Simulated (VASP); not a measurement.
# B3C2Br (I4/mmm) in VASP: relaxation of cell and atoms with PBE

Aim: the relaxation of cell and atoms of B3C2Br with PBE.

All numbers are computed with VASP 6.6.1; they aren't measurements. Logs are shortened: lines on timing, memory, paths and dates and some standing lists are left out, and cuts for length are marked.

### Step 1. The cell of the first run

It takes space group I4/mmm (No. 139, tetragonal). The conventional cell has a = 3.133 Å, b = 3.133 Å, c = 10.275 Å, α = 90.00°, β = 90.00°, γ = 90.00°. Within 2.4 Å of B (site symmetry -4m2) lie 4 C at 1.78 Å and 4 B at 2.22 Å. Within 2.3 Å of B (site symmetry 4/mmm) lie 2 C at 1.71 Å and 4 Br at 2.22 Å. C (site symmetry 4mm) has 5 B at 1.71 to 1.78 Å within 2.3 Å. Br (site symmetry 4/mmm) has 12 B at 2.22 to 3.01 Å and 8 C at 2.80 Å and 4 Br at 3.13 Å within 3.2 Å.

The cell was generated, and may not be a known phase.

### Step 2. Relaxation of cell and atoms, PBE

The input, INCAR:

```
SYSTEM = B3C2Br
PREC = Accurate
ENCUT = 600
EDIFF = 1E-6
ISMEAR = 0
SIGMA = 0.1
LREAL = .False.
LASPH = .True.
NELM = 100
ALGO = Normal
ISIF = 3
LWAVE = .False.
LCHARG = .False.
GGA = PE
IBRION = 2
NSW = 100
EDIFFG = -0.01
```

The input, KPOINTS:

```
Automatic mesh
0
Gamma
  16 16 16
  0 0 0
```

The input, POSCAR:

```
B3C2Br
1.0
   -1.5664208926      1.5664208926      5.1374141513
    1.5664208926     -1.5664208926      5.1374141513
    1.5664208926      1.5664208926     -5.1374141513
B C Br
3 2 1
Direct
    0.7500000000      0.2500000000      0.5000000000
    0.5000000000      0.5000000000      0.0000000000
    0.2500000000      0.7500000000      0.5000000000
    0.6668422789      0.6668422789      0.0000000000
    0.3331577211      0.3331577211      0.0000000000
    0.0000000000      0.0000000000      0.0000000000
```

Potentials or basis: VASP PAW PBE potentials, release 64 (B, C, Br).

On the command line:

```sh
$ cat potpaw_PBE.64/B/POTCAR potpaw_PBE.64/C/POTCAR potpaw_PBE.64/Br/POTCAR > POTCAR
$ mpirun -np 1 vasp_std > vasp.out
```

OUTCAR:

```text
SYSTEM = B3C2Br
   PREC = Accurate
   ENCUT = 600
   EDIFF = 1E-6
   ISMEAR = 0
   LREAL = .False.
   LASPH = .True.
   NELM = 100
   ISIF = 3
   GGA = PE
   IBRION = 2
   NSW = 100
   EDIFFG = -0.01

 ion  position               nearest neighbor table
   1  0.750  0.250  0.500-   5 1.78   4 1.78   5 1.78   4 1.78
   2  0.500  0.500  0.000-   4 1.71   5 1.71   6 2.22   6 2.22   6 2.22   6 2.22
   3  0.250  0.750  0.500-   5 1.78   4 1.78   5 1.78   4 1.78
   4  0.667  0.667  0.000-   2 1.71   1 1.78   3 1.78   1 1.78   3 1.78
   5  0.333  0.333  0.000-   2 1.71   1 1.78   3 1.78   3 1.78   1 1.78
   6  0.000  0.000  0.000-   2 2.22   2 2.22   2 2.22   2 2.22

  LATTYP: Found a body centered tetragonal cell.
 ALAT       =     3.1328417852
 C/A-ratio  =     3.2797150342

  Lattice vectors:

 A1 = (  -1.5664208926,   1.5664208926,   5.1374141513)
 A2 = (   1.5664208926,  -1.5664208926,   5.1374141513)
 A3 = (   1.5664208926,   1.5664208926,  -5.1374141513)

Analysis of symmetry for initial positions (statically):
=====================================================================
 Subroutine PRICEL returns:
 Original cell was already a primitive cell.

 Routine SETGRP: Setting up the symmetry group for a
 body centered tetragonal supercell.

 Subroutine GETGRP returns: Found 16 space group operations
 (whereof 16 operations were pure point group operations)
 out of a pool of 16 trial point group operations.

The static configuration has the point symmetry D_4h.

Analysis of symmetry for dynamics (positions and initial velocities):
=====================================================================
 Subroutine PRICEL returns:
 Original cell was already a primitive cell.

 Routine SETGRP: Setting up the symmetry group for a
 body centered tetragonal supercell.

 Subroutine GETGRP returns: Found 16 space group operations
 (whereof 16 operations were pure point group operations)
 out of a pool of 16 trial point group operations.

The dynamic configuration has the point symmetry D_4h.

 Subroutine INISYM returns: Found 16 space group operations
 (whereof 16 operations are pure point group operations),
 and found     1 'primitive' translations

----------------------------------------------------------------------------------------

                                     Primitive cell

  volume of cell :      50.4222

  direct lattice vectors                    reciprocal lattice vectors
    -1.566420893  1.566420893  5.137414151     0.000000000  0.319199011  0.097325227
     1.566420893 -1.566420893  5.137414151     0.319199011  0.000000000  0.097325227
     1.566420893  1.566420893 -5.137414151     0.319199011  0.319199011  0.000000000

  length of vectors
     5.594673627  5.594673627  5.594673627     0.333706770  0.333706770  0.451415571

  position of ions in fractional coordinates (direct lattice)
     0.750000000  0.250000000  0.500000000
     0.500000000  0.500000000  0.000000000
     0.250000000  0.750000000  0.500000000
     0.666842279  0.666842279  0.000000000
     0.333157721  0.333157721  0.000000000
     0.000000000  0.000000000  0.000000000

  ion indices of the primitive-cell ions
   primitive index   ion index
                 1           1
                 2           2
                 3           3
                 4           4
                 5           5
                 6           6

----------------------------------------------------------------------------------------

 KPOINTS: Automatic mesh

Automatic generation of k-mesh.
 Grid dimensions read from file:
 generate k-points for:   16   16   16

 Generating k-lattice:

  Cartesian coordinates                     Fractional coordinates (reciprocal lattice)
     0.000000000  0.019949938  0.006082827     0.062500000 -0.000000000  0.000000000
     0.019949938  0.000000000  0.006082827    -0.000000000  0.062500000  0.000000000
     0.019949938  0.019949938  0.000000000     0.000000000  0.000000000  0.062500000

  Length of vectors
     0.020856673  0.020856673  0.028213473

  Shift w.r.t. Gamma in fractional coordinates (k-lattice)
     0.000000000  0.000000000  0.000000000

 Subroutine IBZKPT returns following result:
 ===========================================

 Found    349 irreducible k-points:

 Following reciprocal coordinates:
            Coordinates               Weight
  0.000000  0.000000  0.000000      1.000000
  0.062500  0.000000 -0.000000      8.000000
  0.125000  0.000000 -0.000000      8.000000
  0.187500  0.000000 -0.000000      8.000000
  0.250000  0.000000 -0.000000      8.000000
  0.312500  0.000000 -0.000000      8.000000
[... 16 lines left out ...]
 -0.125000  0.062500  0.000000     16.000000
 -0.062500  0.062500  0.000000      4.000000
 [... further k-points ...]
   k-points           NKPTS =    349   k-points in BZ     NKDIM =    349   number of bands    NBANDS=     16
   number of dos      NEDOS =    301   number of ions     NIONS =      6
   total plane-waves  NPLWV = 110592
   dimension x,y,z NGX =    48 NGY =   48 NGZ =   48
   dimension x,y,z NGXF=    96 NGYF=   96 NGZF=   96
   ions per type =               3   2   1
   NGX,Y,Z   is equivalent  to a cutoff of  14.26, 14.26, 14.26 a.u.
   NGXF,Y,Z  is equivalent  to a cutoff of  28.53, 28.53, 28.53 a.u.
 SYSTEM =  B3C2Br
   PREC   = accura    normal or accurate (medium, high low for compatibility)
   ISTART =      0    job   : 0-new  1-cont  2-samecut
   ICHARG =      2    charge: 1-file 2-atom 10-const
   ISPIN  =      1    spin polarized calculation?
   LNONCOLLINEAR =      F non collinear calculations
   LSORBIT =      F    spin-orbit coupling
   LASPH  =      T    aspherical Exc in radial PAW
   ENCUT  =  600.0 eV  44.10 Ry    6.64 a.u.  11.17 11.17 11.17*2*pi/ulx,y,z
   NELM   =    100;   NELMIN=  2; NELMDL= -5     # of ELM steps
   EDIFF  = 0.1E-05   stopping-criterion for ELM
   LREAL  =      F    real-space projection
   EDIFFG = -.1E-01   stopping-criterion for IOM
   NSW    =    100    number of steps for IOM
   IBRION =      2    ionic relax: 0-MD 1-quasi-New 2-CG
   NFREE  =      1    steps in history (QN), initial steepest desc. (CG)
   ISIF   =      3    stress and relaxation
   ISYM   =      2    0-nonsym 1-usesym 2-fastsym
   POTIM  = 0.5000    time-step for ionic-motion
   TEBEG  =    0.0;   TEEND  =   0.0 temperature during run
   PSTRESS=    0.0 pullay stress
   NELECT =      24.0000    total number of electrons
   NUPDOWN=      -1.0000    fix difference up-down
   EMIN   =  10.00;   EMAX   =-10.00  energy-range for DOS
   EFERMI =   0.00;   METHOD = LEGACY
   ISMEAR =     0;   SIGMA  =   0.10  broadening in eV -4-tet -1-fermi 0-gaus
   EFERMI_NEDOS =   21; number of points for ismear=-14 and -15
   IALGO  =     38    algorithm
   IMIX   =      4    mixing-type and parameters
     AMIX     =   0.40;   BMIX     =  1.00
     AMIX_MAG =   1.60;   BMIX_MAG =  1.00
  volume/ion in A,a.u.               =       8.40        56.71
  Fermi-wavevector in a.u.,A,eV,Ry     =   1.278217  2.415481 22.229741  1.633840
  Thomas-Fermi vector in A             =   2.410773
   LORBIT       =      0    0 simple, 1 ext, 2 COOP (PROOUT), +10 PAW based schemes
   GGA     = PE    functional components
   LHFCALC =     F    Hartree Fock is set to
   AEXX    =    0.0000 exact exchange contribution
   IVDW    =     0    specifies the selected vdW correction
   LEPSILON=     F    determine dielectric tensor
   LRPA    =     F    only Hartree local field effects (RPA)
 conjugate gradient relaxation of ions
 non-spin polarized calculation
 Gauss-broadening in eV      SIGMA  =   0.10
  energy-cutoff  :      600.00
  volume of cell :       50.42
 maximum number of plane-waves:      1704
 NGX is ok and might be reduce to    48

 number of electron      24.0000000 magnetization

 Free energy of the ion-electron system (eV)
  ---------------------------------------------------
  ext. energy  EPLUGINS =         0.00000000
  ---------------------------------------------------
  free energy    TOTEN  =       -34.99050762 eV

  energy without entropy =      -34.98987966  energy(sigma->0) =      -34.99019364

 E-fermi :   8.1447     XC(G=0): -12.0693

 val. band max:        8.1292253620   @ k =  -0.1250  -0.1250   0.1250
 cond. band min:       8.1605023996   @ k =   0.0625   0.0000  -0.0000
 fundamental gap:      0.0312770377
 Fermi energy:         8.1446961071

 k-point     1 :       0.0000    0.0000    0.0000
  band No.  band energies     occupation
      1     -11.2727      2.00000
      2      -7.3475      2.00000
      3      -4.4177      2.00000
      4       1.8263      2.00000
      5       1.8374      2.00000
      6       1.8374      2.00000
[... 8 lines left out ...]
     15      10.6740      0.00000
     16      12.2243      0.00000

 k-point     2 :       0.0625    0.0000   -0.0000
  band No.  band energies     occupation
      1     -11.2254      2.00000
      2      -7.3300      2.00000
      3      -4.3665      2.00000
      4       1.1317      2.00000
      5       1.4312      2.00000
      6       1.8684      2.00000
[... 8 lines left out ...]
     15      10.6888      0.00000
     16      12.2722      0.00000

 k-point     3 :       0.1250    0.0000   -0.0000
  band No.  band energies     occupation
      1     -11.0847      2.00000
      2      -7.2759      2.00000
      3      -4.2311      2.00000
      4       0.1176      2.00000
      5       0.6544      2.00000
      6       1.9674      2.00000
[... 8 lines left out ...]
     15      10.9921      0.00000
     16      12.3687      0.00000

 k-point     4 :       0.1875    0.0000   -0.0000
  band No.  band energies     occupation
      1     -10.8556      2.00000
      2      -7.1822      2.00000
      3      -4.0831      2.00000
      4      -0.8364      2.00000
      5      -0.1623      2.00000
      6       2.1456      2.00000
[... 8 lines left out ...]
     15      11.5299      0.00000
     16      12.4547      0.00000

 k-point     5 :       0.2500    0.0000   -0.0000
  band No.  band energies     occupation
      1     -10.5480      2.00000
      2      -7.0485      2.00000
      3      -4.0951      2.00000
      4      -1.5601      2.00000
      5      -0.8502      2.00000
      6       2.4106      2.00000
[... 8 lines left out ...]
     15      11.7420      0.00000
     16      11.8818      0.00000

 k-point     6 :       0.3125    0.0000   -0.0000
  band No.  band energies     occupation
      1     -10.1818      2.00000
      2      -6.8821      2.00000
      3      -4.4528      2.00000
      4      -2.0845      2.00000
      5      -1.0964      2.00000
      6       2.7642      2.00000
[... 8 lines left out ...]
     15      11.1583      0.00000
     16      11.5597      0.00000
[... 267 lines left out ...]
 k-point    21 :      -0.2500    0.0625    0.0000
  band No.  band energies     occupation
      1     -10.5194      2.00000
      2      -6.9438      2.00000
      3      -4.0908      2.00000
      4      -1.6028      2.00000
      5      -0.8741      2.00000
      6       2.0780      2.00000
[... 8 lines left out ...]
     15      11.9271      0.00000
     16      12.4798      0.00000

 k-point    22 :      -0.1875    0.0625    0.0000
  band No.  band energies     occupation
      1     -10.8231      2.00000
      2      -7.0850      2.00000
      3      -4.1207      2.00000
      4      -0.8127      2.00000
      5      -0.2016      2.00000
      6       1.8339      2.00000
[... 8 lines left out ...]
     15      11.7132      0.00000
     16      12.0311      0.00000

 k-point    23 :      -0.1250    0.0625    0.0000
  band No.  band energies     occupation
      1     -11.0475      2.00000
      2      -7.1984      2.00000
      3      -4.2580      2.00000
      4       0.1137      2.00000
      5       0.5907      2.00000
      6       1.6766      2.00000
[... 8 lines left out ...]
     15      11.1644      0.00000
     16      12.0540      0.00000

 k-point    24 :      -0.0625    0.0625    0.0000
  band No.  band energies     occupation
      1     -11.1831      2.00000
      2      -7.2807      2.00000
      3      -4.3578      2.00000
      4       0.8911      2.00000
      5       1.2700      2.00000
      6       1.6582      2.00000
[... 8 lines left out ...]
     15      10.8271      0.00000
     16      12.1563      0.00000

 [... further k-points ...]

------------------------ aborting loop because EDIFF is reached ----------------------------------------

  FORCE on cell =-STRESS in cart. coord.  units (eV):
  Direction    XX          YY          ZZ          XY          YZ          ZX
  --------------------------------------------------------------------------------------
  -------------------------------------------------------------------------------------
  Total       -0.0537255     -0.0537255      0.0448343      0.0000000      0.0000000      0.0000000
  in kB       -1.7071431     -1.7071431      1.4246216      0.0000000      0.0000000      0.0000000
  external PRESSURE =      -0.6632216 kB  Pullay stress =       0.0000000 kB

 VOLUME and BASIS-vectors are now :
 -----------------------------------------------------------------------------
  energy-cutoff  :      600.00
  volume of cell :       50.42
      direct lattice vectors                 reciprocal lattice vectors
    -1.566420893  1.566420893  5.137414151     0.000000000  0.319199011  0.097325227
     1.566420893 -1.566420893  5.137414151     0.319199011  0.000000000  0.097325227
     1.566420893  1.566420893 -5.137414151     0.319199011  0.319199011  0.000000000

 POSITION                                       TOTAL-FORCE (eV/Angst)
 -----------------------------------------------------------------------------------
      0.00000      1.56642      2.56871         0.000000      0.000000     -0.000000
      0.00000      0.00000      5.13741         0.000000      0.000000      0.000000
      1.56642      0.00000      2.56871         0.000000      0.000000      0.000000
      0.00000      0.00000      6.85169        -0.000000     -0.000000     -0.000551
      0.00000      0.00000      3.42314        -0.000000     -0.000000      0.000551
      0.00000      0.00000      0.00000         0.000000      0.000000     -0.000000
 -----------------------------------------------------------------------------------
    total drift:                                0.000000     -0.000000      0.000000

  FREE ENERGIE OF THE ION-ELECTRON SYSTEM (eV)
  ---------------------------------------------------
  free  energy   TOTEN  =       -34.9905076218 eV

  energy  without entropy=      -34.9898796554  energy(sigma->0) =      -34.99019364

 reached required accuracy - stopping structural energy minimisation
```

Run time: 13 min. Hardware: 1 thread of Intel Xeon 8259CL, shared host; peak memory 0.6 GiB.

What came out:

| Property | Result |
| --- | --- |
| Free energy | -34.9905 eV |
| Pressure after relaxing | -0.1 GPa |
| Band gap on the k mesh | zero (bands 12 and 13 overlap by 0.42 eV) |

Final structure:
```yaml
crystal:
  lattice:
    - [-1.56642, 1.56642, 5.13741]
    - [1.56642, -1.56642, 5.13741]
    - [1.56642, 1.56642, -5.13741]
  atoms:
    - { symbol: B, position: [0.75000, 0.25000, 0.50000] }
    - { symbol: B, position: [0.50000, 0.50000, 0.00000] }
    - { symbol: B, position: [0.25000, 0.75000, 0.50000] }
    - { symbol: C, position: [0.66684, 0.66684, 0.00000] }
    - { symbol: C, position: [0.33316, 0.33316, 0.00000] }
    - { symbol: Br, position: [0.00000, 0.00000, 0.00000] }
```

Levels at points of the mesh, in eV from the Fermi level:
```tsv
k point	band 9	band 10	band 11	band 12	band 13	band 14	band 15	band 16
(0.00, 0.00, 0.00)	-4.72	-1.23	0.10	0.10	0.73	2.08	2.53	4.08
(0.50, 0.00, 0.00)	-3.36	-2.63	-2.35	-0.66	0.66	1.47	2.42	2.54
(0.50, 0.50, 0.00)	-6.17	-4.78	-3.42	-2.85	2.43	6.23	7.25	7.85
(0.50, 0.50, 0.50)	-3.89	-2.08	-0.83	-0.83	-0.32	0.32	3.30	5.48
```

Caveat: semilocal functionals underestimate gaps, and a narrow one can read as zero.

The gap in the log of VASP goes by the Fermi energy; the results here count the filled bands.